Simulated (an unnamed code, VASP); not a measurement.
# One calculation of BN, two programs

```xyz
2
Lattice="2.3200 0.0000 0.0000 -1.1600 2.0092 0.0000 0.0000 0.0000 28.0000" Properties=species:S:1:pos:R:3 pbc="T T T"
B     0.0000    1.3395   14.0715
N     1.1600    0.6697   13.9285
```

Alike in both runs: task single point; functional PBE; dispersion D3(BJ); k mesh 12 × 12 × 1; occupations gaussian, width 0.02 eV; no spin polarisation.

|  | VASP | unnamed code |
| --- | --- | --- |
| version | VASP 6.6.1 | unnamed code |
| potentials or method | VASP PAW PBE potentials, release 64 (B, N), cutoff 520 eV | scalar-relativistic, plane waves, PAW |
| valence electrons in the cell | 8 | 8 |

The unnamed code gave:

```
gap on the k mesh at the Fermi level (eV) : 3.89
least direct gap on the mesh (eV)         : 4.70
rms of the force components (eV/Å)        : 0.947
```

Question: Which values does VASP return?

Answer: gap on the k mesh at the Fermi level (eV): 3.88; least direct gap on the mesh (eV): 4.69; rms of the force components (eV/Å): 0.954.

Atom by atom the forces differ by 0.007 eV/Å (rms over components).

How long it took:

- unnamed code: 3.5 s of wall time on 1 thread of an Arm Neoverse V2, started by `dft run input.yaml --threads 1 --pin off --max-ram 3072MiB --backend cpu --events-out ev --progress --plain --runs-dir out`.

Each run was timed once on a shared host, so it is rough. A run may also have computed things that aren't shown. The unnamed code was a development build. These times show the scale of the cost.
